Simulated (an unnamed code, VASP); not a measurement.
Two plane-wave programs on MgSe

Contents of POSCAR:

```
MgSe
1.0
    0.0000000000      2.9735414862      3.0330123159
    2.9735414862      0.0000000000      3.0330123159
    2.9735414862      2.9735414862      0.0000000000
Mg Se
1 1
Direct
    0.0000000000      0.0000000000      0.0000000000
    0.2500000000      0.2500000000      0.2500000000
```

The input INCAR.step1:

```
SYSTEM = MgSe
PREC = Accurate
ENCUT = 660
ISMEAR = 0
SIGMA = 0.01
LREAL = .FALSE.
LASPH = .TRUE.
NELM = 120
NBANDS = 11
GGA = PE
ALGO = Normal
EDIFF = 1E-5
LWAVE = .TRUE.
LCHARG = .FALSE.
GGA_COMPAT = .FALSE.
```

File INCAR.step2:

```
SYSTEM = MgSe
PREC = Accurate
ENCUT = 660
EDIFF = 1E-6
ISMEAR = 0
SIGMA = 0.01
LREAL = .FALSE.
LASPH = .TRUE.
NELM = 120
ALGO = Normal
ISIF = 2
LWAVE = .FALSE.
LCHARG = .FALSE.
METAGGA = R2SCAN
LMIXTAU = .TRUE.
NBANDS = 11
ISTART = 1
GGA_COMPAT = .FALSE.
```

KPOINTS

```
Automatic mesh
0
G
  8 8 8
  0 0 0
```

Input for the unnamed code:

```yaml
crystal:
  lattice:
    - [0.0, 2.9735414862, 3.0330123159]
    - [2.9735414862, 0.0, 3.0330123159]
    - [2.9735414862, 2.9735414862, 0.0]
  atoms:
    - { symbol: Mg, position: [0.0, 0.0, 0.0] }
    - { symbol: Se, position: [0.25, 0.25, 0.25] }
kpoints:
  mp_grid: { grid: [8, 8, 8] }
  band_path:
    path:
      - [0.0, 0.0, 0.0]
      - [-0.5, -0.5, 0.0]
      - [-0.375, -0.375, 0.25]
      - [-0.375, 0.0, 0.375]
      - [0.0, 0.0, 0.5]
      - [-0.5, -0.25, 0.25]
    npoints: 1
hamiltonian:
  xc: r2scan
scf:
  occupations: { method: fixed }
  n_extra_bands: 4
output:
  forces: true
  stress: true
  eigenvalues: true
```

Change from the starting cell: uniaxial_z strain +2.0%.

Alike in both runs: task single point; functional r2SCAN; k mesh 8 × 8 × 8; no spin polarisation.

|  | VASP | unnamed code |
| --- | --- | --- |
| version | VASP 6.6.1 | unnamed code |
| potentials or method | VASP PAW PBE potentials, release 64 (Mg, Se) | plane waves, PAW |
| plane-wave cutoff (eV) | 660 | 500 |
| occupations | gaussian, width 0.01 eV | fixed |
| valence electrons in the cell | 8 | 26 |

```tsv
	VASP	unnamed code	unnamed code less VASP
gap on the k mesh at the Fermi level (eV)	3.20	3.22	+0.016
pressure (GPa)	-1.2	-1.0	+0.21
traceless stress, the component that is largest in VASP (GPa)	-0.30	-0.29	+0.005
```

VASP's potentials were made for PBE, not for r2SCAN. VASP's potentials hold 8 valence electrons a cell and the unnamed code's 26, so a difference there can come from the potentials and not from the codes.

Cost of the runs:

|  | unnamed code | VASP |
| --- | --- | --- |
| wall time | 4.5 s | not given |
| run on | 2 threads | 1 core |
| processor | AMD EPYC 7R13 (Zen 3) | Intel Xeon 6975P-C (Granite Rapids) |
| launch command | `dft run input.yaml --threads 2 --pin off --max-ram 29491MiB --backend cpu --events-out ev --progress --plain --runs-dir out` | `mpirun -np 1 vasp_std > vasp.out` |

Each time is that of a single run on a shared host, so it is rough. A run may also have computed things that aren't shown. The unnamed code was a development build.
